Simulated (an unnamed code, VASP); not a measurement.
**Two plane-wave programs on Te4O**

```
CELL_PARAMETERS angstrom
4.94388 0.00000 0.00000
0.00000 4.94388 0.00000
0.00000 0.00000 4.94388
ATOMIC_POSITIONS crystal
Te 0.00000 0.50000 0.50000
Te 0.50000 0.50000 0.00000
Te 0.50000 0.00000 0.50000
Te 0.00000 0.00000 0.00000
O 0.50000 0.50000 0.50000
```

Change from the starting cell: species swapped into the Fe4N type (Pm-3m, No. 221).

Alike in both runs: functional PBE; k mesh 4 × 4 × 4; occupations gaussian, width 0.1 eV; no spin polarisation.

The unnamed code relaxed the structure, and its values are those at the end. VASP's run is a single point on that final structure, the one shown.

|  | VASP | unnamed code |
| --- | --- | --- |
| version | VASP 6.6.1 | unnamed code |
| potentials or method | VASP PAW PBE potentials, release 64 (Te, O) | scalar-relativistic, plane waves, PAW |
| plane-wave cutoff (eV) | 520 | 420 |
| valence electrons in the cell | 30 | 70 |

|  | VASP | unnamed code | unnamed code less VASP |
| --- | --- | --- | --- |
| gap on the k mesh at the Fermi level (eV) | none | none | - |
| pressure (GPa) | -0.3 | -0.1 | +0.23 |

A gap of «none» marks a metal or a gap that the smearing closes. VASP's potentials hold 30 valence electrons a cell and the unnamed code's 70, so a difference there can come from the potentials and not from the codes.

Neither program's run includes spin-orbit coupling.

Cost of the runs:

- unnamed code: 19 s of wall time on 1 thread of an Arm Neoverse V1, started by `dft run input.yaml --threads 1 --pin off --max-ram 2560MiB --backend cpu --events-out ev --progress --plain --runs-dir out`.

Each run was timed once on a shared host, so it is rough. The unnamed code's time covers its whole relaxation, of 5 steps. The unnamed code was a development build.
